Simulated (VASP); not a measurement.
# TbC4 (P6/mmm) in VASP: notebook, part 2 of 3

VASP 6.6.1. Earlier steps stand in the parts before.

## Step 3: Single point, PBE

This run uses another cell than the first one, of 23.41 Å³/atom.

File INCAR:

```
ALGO = Normal
EDIFF = 1E-6
ENCUT = 600
GGA = PE
GGA_COMPAT = False
ISIF = 2
ISMEAR = 0
LASPH = True
LCHARG = False
LMAXMIX = 6
LREAL = False
LWAVE = False
NBANDS = 20
NELM = 200
PREC = Accurate
SIGMA = 0.1
```

File KPOINTS:

```
k-points
0
Gamma
  6 6 4
```

File POSCAR:

```
TbC4
1.0
    4.6531703911      0.0000000027      0.0000000000
   -2.3265851979      4.0297637655      0.0000000000
    0.0000000000      0.0000000000      6.2433962356
Tb C
1 4
Direct
    0.0000000000      0.0000000000      0.5000000000
    0.3333333333      0.6666666667      0.6010222664
    0.3333333333      0.6666666667      0.3989777336
    0.6666666667      0.3333333333      0.3989777336
    0.6666666667      0.3333333333      0.6010222664
```

Potentials or basis: VASP PAW PBE potentials, release 64 (Tb_3, C), 4f in core.

The run is started by

```console
$ cat potpaw_PBE.64/Tb_3/POTCAR potpaw_PBE.64/C/POTCAR > POTCAR
$ mpirun -np 1 vasp_std > vasp.out
```

OUTCAR:

```text
EDIFF = 1E-6
   ENCUT = 600
   GGA = PE
   ISIF = 2
   ISMEAR = 0
   LASPH = True
   LREAL = False
   NELM = 200
   PREC = Accurate

 ion  position               nearest neighbor table
   1  0.000  0.000  0.500-   2 2.76   3 2.76   4 2.76   5 2.76   4 2.76   5 2.76   2 2.76   3 2.76
                             4 2.76   5 2.76   2 2.76   3 2.76
   2  0.333  0.667  0.601-   3 1.26   1 2.76   1 2.76   1 2.76
   3  0.333  0.667  0.399-   2 1.26   1 2.76   1 2.76   1 2.76
   4  0.667  0.333  0.399-   5 1.26   1 2.76   1 2.76   1 2.76
   5  0.667  0.333  0.601-   4 1.26   1 2.76   1 2.76   1 2.76

  LATTYP: Found a hexagonal cell.
 ALAT       =     4.6531703911
 C/A-ratio  =     1.3417510452

  Lattice vectors:

 A1 = (   4.6531703911,   0.0000000027,   0.0000000000)
 A2 = (  -2.3265851979,   4.0297637655,   0.0000000000)
 A3 = (   0.0000000000,   0.0000000000,   6.2433962356)

Analysis of symmetry for initial positions (statically):
=====================================================================
 Subroutine PRICEL returns:
 Original cell was already a primitive cell.

 Routine SETGRP: Setting up the symmetry group for a
 hexagonal supercell.

 Subroutine GETGRP returns: Found 24 space group operations
 (whereof 24 operations were pure point group operations)
 out of a pool of 24 trial point group operations.

The static configuration has the point symmetry D_6h.

Analysis of symmetry for dynamics (positions and initial velocities):
=====================================================================
 Subroutine PRICEL returns:
 Original cell was already a primitive cell.

 Routine SETGRP: Setting up the symmetry group for a
 hexagonal supercell.

 Subroutine GETGRP returns: Found 24 space group operations
 (whereof 24 operations were pure point group operations)
[... 121 lines left out ...]
   IALGO  =     38    algorithm
   IMIX   =      4    mixing-type and parameters
     AMIX     =   0.40;   BMIX     =  1.00
     AMIX_MAG =   1.60;   BMIX_MAG =  1.00
  volume/ion in A,a.u.               =      23.41       158.01
  Fermi-wavevector in a.u.,A,eV,Ry     =   0.978524  1.849143 13.027716  0.957510
  Thomas-Fermi vector in A             =   2.109307
   LORBIT       =      0    0 simple, 1 ext, 2 COOP (PROOUT), +10 PAW based schemes
   GGA     = PE    functional components
   LHFCALC =     F    Hartree Fock is set to
   AEXX    =    0.0000 exact exchange contribution
   IVDW    =     0    specifies the selected vdW correction
   LEPSILON=     F    determine dielectric tensor
   LRPA    =     F    only Hartree local field effects (RPA)
 non-spin polarized calculation
 Gauss-broadening in eV      SIGMA  =   0.10
  energy-cutoff  :      600.00
  volume of cell :      117.07
 maximum number of plane-waves:      3997
 NGX is ok and might be reduce to    40

 number of electron      25.0000002 magnetization

 Free energy of the ion-electron system (eV)
  ---------------------------------------------------
  ext. energy  EPLUGINS =         0.00000000
  ---------------------------------------------------
  free energy    TOTEN  =       -33.33806570 eV

  energy without entropy =      -33.31401809  energy(sigma->0) =      -33.32604189

 E-fermi :  -0.5539     XC(G=0):  -7.1473

 val. band max:       -0.5634277731   @ k =   0.3333  -0.0000   0.2500
 cond. band min:      -0.5252369677   @ k =   0.3333  -0.0000   0.5000
 fundamental gap:      0.0381908054
 Fermi energy:        -0.5539305447

 k-point     1 :       0.0000    0.0000    0.0000
  band No.  band energies     occupation
      1     -23.8178      2.00000
      2     -23.2741      2.00000
      3     -23.2741      2.00000
      4     -15.0166      2.00000
      5     -12.9619      2.00000
      6      -5.6868      2.00000
[... 472 lines left out ...]
     19       4.1414      0.00000
     20       6.4377      0.00000

------------------------ aborting loop because EDIFF is reached ----------------------------------------

  FORCE on cell =-STRESS in cart. coord.  units (eV):
  Direction    XX          YY          ZZ          XY          YZ          ZX
  --------------------------------------------------------------------------------------
  -------------------------------------------------------------------------------------
  Total       -0.1071974     -0.1071974      0.3323529      0.0000000     -0.0000000      0.0000000
  in kB       -1.4670516     -1.4670516      4.5484210      0.0000000     -0.0000000      0.0000000
  external PRESSURE =       0.5381059 kB  Pullay stress =       0.0000000 kB

 VOLUME and BASIS-vectors are now :
 -----------------------------------------------------------------------------
  energy-cutoff  :      600.00
  volume of cell :      117.07
      direct lattice vectors                 reciprocal lattice vectors
     4.653170391  0.000000003  0.000000000     0.214907239  0.124076752  0.000000000
    -2.326585198  4.029763766  0.000000000    -0.000000000  0.248153504  0.000000000
     0.000000000  0.000000000  6.243396236     0.000000000  0.000000000  0.160169235

 POSITION                                       TOTAL-FORCE (eV/Angst)
 -----------------------------------------------------------------------------------
      0.00000      0.00000      3.12170        -0.000000     -0.000000      0.000000
     -0.00000      2.68651      3.75242        -0.000000      0.000000      0.104365
     -0.00000      2.68651      2.49098        -0.000000     -0.000000     -0.104365
      2.32659      1.34325      2.49098        -0.000000     -0.000000     -0.104365
      2.32659      1.34325      3.75242         0.000000      0.000000      0.104365
 -----------------------------------------------------------------------------------
    total drift:                                0.000000     -0.000000     -0.000000

  FREE ENERGIE OF THE ION-ELECTRON SYSTEM (eV)
  ---------------------------------------------------
  free  energy   TOTEN  =       -33.3380657007 eV

  energy  without entropy=      -33.3140180880  energy(sigma->0) =      -33.32604189
```

It took 32 s on 1 thread of Intel Xeon 6975P-C (Granite Rapids), shared host; peak memory 0.28 GiB.

What came out:

- Free energy: -33.3381 eV
- Pressure: 0.1 GPa
- Largest force: 0.104 eV/Å
- Band gap on the k mesh: zero (an odd number of electrons rules out a gap without spin polarisation)

Forces on the atoms (eV/Å):
```
Tb   0.000  0.000  0.000
C    0.000  0.000  0.104
C    0.000  0.000 -0.104
C    0.000  0.000 -0.104
C    0.000  0.000  0.104
```

Stress tensor (GPa, compression positive):
```
-0.15  0.00  0.00
 0.00 -0.15  0.00
 0.00  0.00  0.45
```

Caveat: spin-orbit coupling is left out, which moves the levels of the heavy elements; the 4f electrons are frozen in the core, so they carry no moment and show no levels; an odd number of electrons without spin polarisation forces a metal; a magnetic or distorted state may lie lower. Spin polarisation is off, so any magnetic state and its effect on volume and gap are missing.

## Step 4: Relaxation of cell and atoms, PBE

File INCAR:

```
SYSTEM = TbC4
ALGO     = Normal         ! electronic algorithm
EDIFF    = 1E-7           ! SCF threshold, eV
EDIFFG   = -0.04          ! ionic threshold
ENCUT    = 600            ! plane-wave cutoff, eV
GGA      = PE             ! functional
GGA_COMPAT= .False.      
IBRION   = 2              ! ionic algorithm
ISIF     = 3              ! what is computed and relaxed
ISMEAR   = 0              ! smearing method
LASPH    = .True.         ! aspherical terms in the spheres
LCHARG   = .False.        ! write CHGCAR
LMAXMIX  = 6              ! l up to which the mixer works
LREAL    = .False.        ! projectors in reciprocal space
LWAVE    = .False.        ! write WAVECAR
NELM     = 200            ! most SCF steps
NELMIN   = 4            
NSW      = 90             ! ionic steps
PREC     = Accurate       ! precision mode
SIGMA    = 0.1            ! smearing width, eV
```

File KPOINTS:

```
k-points
0
Gamma
  6 6 4
  0 0 0
```

File POSCAR:

```
TbC4
1.0
    4.9422092100      0.0000000000      0.0000000000
   -2.4711046100      4.2800787300      0.0000000000
    0.0000000000      0.0000000000      4.4177344100
Tb C
1 4
Direct
    0.0000000000      0.0000000000      0.5000000000
    0.3333333300      0.6666666700      0.6564822800
    0.3333333300      0.6666666700      0.3435177200
    0.6666666700      0.3333333300      0.3435177200
    0.6666666700      0.3333333300      0.6564822800
```

The run is started by

```console
$ cat potpaw_PBE.64/Tb_3/POTCAR potpaw_PBE.64/C/POTCAR > POTCAR
$ mpirun -np 1 vasp_std > vasp.out
```

It took 9.1 min on 1 thread of Intel Xeon 6975P-C (Granite Rapids), shared host; peak memory 0.26 GiB.

The run converged. Its results:

```yaml
Free_energy: -33.3021 eV
Relaxed_volume: 21.33 Å³/atom
Relaxed_cell: a = 4.639 Å, b = 4.639 Å, c = 5.724 Å, α = 90.00°, β = 90.00°, γ = 120.00°
Space_group_after_relaxing_to_0.1_Å: P6/mmm (No. 191)
Pressure_after_relaxing: 0.2 GPa
Largest_force_after_relaxing: 0.014 eV/Å
Band_gap_on_the_k_mesh: zero (an odd number of electrons rules out a gap without spin polarisation)
```

Forces on the atoms (eV/Å):
```
Tb   0.000  0.000  0.000
C    0.000  0.000  0.014
C    0.000  0.000 -0.014
C    0.000  0.000 -0.014
C    0.000  0.000  0.014
```

Stress tensor (GPa, compression positive):
```
 0.27  0.00  0.00
 0.00  0.27  0.00
 0.00  0.00 -0.02
```

Final structure:
```xyz
5
Lattice="4.6391 0.0000 0.0000 -2.3195 4.0176 0.0000 0.0000 0.0000 5.7235" Properties=species:S:1:pos:R:3 pbc="T T T"
Tb    2.3195    4.0176    2.8618
C     0.0000    2.6784    3.4933
C     0.0000    2.6784    2.2302
C     2.3195    1.3392    2.2302
C     2.3195    1.3392    3.4933
```

Levels at points of the mesh, in eV from the Fermi level:
```csv
k point,band 8,band 9,band 10,band 11,band 12,band 13,band 14,band 15,band 16
"(0.00, 0.00, 0.00)",-4.63,-2.59,-2.15,-0.68,-0.68,0.24,2.13,2.13,2.77
"(0.50, 0.00, 0.00)",-3.90,-3.46,-2.14,-1.21,-0.60,-0.35,0.93,2.23,4.14
"(0.00, 0.00, 0.50)",-4.63,-2.23,-2.15,-0.67,-0.67,0.37,2.05,2.05,3.45
"(0.50, 0.00, 0.50)",-3.88,-3.59,-1.97,-1.21,-0.39,-0.21,0.82,2.90,3.24
```

Caveat: a cell axis changed by over 15 % at a fixed basis, so the end point is rough; spin-orbit coupling is left out, which moves the levels of the heavy elements; the 4f electrons are frozen in the core, so they carry no moment and show no levels; an odd number of electrons without spin polarisation forces a metal; a magnetic or distorted state may lie lower.

## Step 5: Single point, PBE

This run uses another cell than the first one.

File INCAR:

```
SYSTEM = TbC4
PREC = Accurate
ENCUT = 600
EDIFF = 1E-6
ISMEAR = 0
SIGMA = 0.1
LREAL = .FALSE.
LASPH = .TRUE.
NELM = 200
ALGO = Normal
ISIF = 2
LWAVE = .FALSE.
LCHARG = .FALSE.
GGA = PE
NBANDS = 20
GGA_COMPAT = .FALSE.
LMAXMIX = 6
```

File KPOINTS:

```
Automatic mesh
0
G
  12 12 6
  0 0 0
```

File POSCAR:

```
TbC4
1.0
    4.6545495084      0.0000000000      0.0000000000
   -2.3272747542      4.0309581174      0.0000000000
    0.0000000000      0.0000000000      7.3879041035
Tb C
1 4
Direct
    0.0000000000      0.0000000000      0.5000000000
    0.3333333333      0.6666666667      0.5854036670
    0.3333333333      0.6666666667      0.4145963330
    0.6666666667      0.3333333333      0.4145963330
    0.6666666667      0.3333333333      0.5854036670
```

Potentials or basis: VASP PAW PBE potentials, release 64 (Tb_3, C), 4f in core.

The run is started by

```console
$ cat potpaw_PBE.64/Tb_3/POTCAR potpaw_PBE.64/C/POTCAR > POTCAR
$ mpirun -np 1 vasp_std > vasp.out
```

OUTCAR:

```text
SYSTEM = TbC4
   PREC = Accurate
   ENCUT = 600
   EDIFF = 1E-6
   ISMEAR = 0
   LREAL = .FALSE.
   LASPH = .TRUE.
   NELM = 200
   ISIF = 2
   GGA = PE

 ion  position               nearest neighbor table
   1  0.000  0.000  0.500-   2 2.76   3 2.76   4 2.76   5 2.76   2 2.76   3 2.76   4 2.76   5 2.76
                             4 2.76   5 2.76   2 2.76   3 2.76
   2  0.333  0.667  0.585-   3 1.26   1 2.76   1 2.76   1 2.76
   3  0.333  0.667  0.415-   2 1.26   1 2.76   1 2.76   1 2.76
   4  0.667  0.333  0.415-   5 1.26   1 2.76   1 2.76   1 2.76
   5  0.667  0.333  0.585-   4 1.26   1 2.76   1 2.76   1 2.76

  LATTYP: Found a hexagonal cell.
 ALAT       =     4.6545495084
[... 755 lines left out ...]
  -------------------------------------------------------------------------------------
  Total       -0.1123919     -0.1123919      0.2231396      0.0000000      0.0000000      0.0000000
  in kB       -1.2990873     -1.2990873      2.5791701      0.0000000      0.0000000      0.0000000
  external PRESSURE =      -0.0063348 kB  Pullay stress =       0.0000000 kB

 VOLUME and BASIS-vectors are now :
 -----------------------------------------------------------------------------
  energy-cutoff  :      600.00
  volume of cell :      138.61
      direct lattice vectors                 reciprocal lattice vectors
     4.654549508  0.000000000  0.000000000     0.214843563  0.124039989  0.000000000
    -2.327274754  4.030958117  0.000000000     0.000000000  0.248079978  0.000000000
     0.000000000  0.000000000  7.387904104     0.000000000  0.000000000  0.135356386

 POSITION                                       TOTAL-FORCE (eV/Angst)
 -----------------------------------------------------------------------------------
      0.00000      0.00000      3.69395        -0.000000      0.000000      0.000000
     -0.00000      2.68731      4.32491        -0.000000     -0.000000      0.108333
     -0.00000      2.68731      3.06300        -0.000000     -0.000000     -0.108333
      2.32727      1.34365      3.06300         0.000000      0.000000     -0.108333
      2.32727      1.34365      4.32491         0.000000      0.000000      0.108333
 -----------------------------------------------------------------------------------
    total drift:                                0.000000     -0.000000     -0.000000

  FREE ENERGIE OF THE ION-ELECTRON SYSTEM (eV)
  ---------------------------------------------------
  free  energy   TOTEN  =       -33.3479957643 eV

  energy  without entropy=      -33.3235266390  energy(sigma->0) =      -33.33576120
```

Run time: 2.5 min. Hardware: 1 thread of Intel Xeon 6975P-C (Granite Rapids), shared host; peak memory 0.45 GiB.

What came out:

- Free energy: -33.3480 eV
- Pressure: 0.0 GPa
- Largest force: 0.108 eV/Å
- Band gap on the k mesh: zero (an odd number of electrons rules out a gap without spin polarisation)

Forces on the atoms (eV/Å):
```
Tb   0.000  0.000  0.000
C    0.000  0.000  0.108
C    0.000  0.000 -0.108
C    0.000  0.000 -0.108
C    0.000  0.000  0.108
```

Levels at points of the mesh, in eV from the Fermi level:
```tsv
k point	band 9	band 10	band 11	band 12	band 13	band 14	band 15	band 16
(0.00, 0.00, 0.00)	-2.37	-2.19	-0.69	-0.69	0.30	2.11	2.11	2.91
(0.50, 0.00, 0.00)	-3.50	-2.05	-1.21	-0.50	-0.30	0.92	2.51	3.61
(0.00, 0.00, 0.50)	-2.32	-2.20	-0.69	-0.69	0.30	2.10	2.10	3.08
(0.50, 0.00, 0.50)	-3.51	-2.03	-1.21	-0.48	-0.28	0.91	2.63	3.48
```

Caveat: spin-orbit coupling is left out, which moves the levels of the heavy elements; the 4f electrons are frozen in the core, so they carry no moment and show no levels; an odd number of electrons without spin polarisation forces a metal; a magnetic or distorted state may lie lower.

[end of part 2 of 3]

The gap in the log of VASP goes by the Fermi energy; the results here count the filled bands.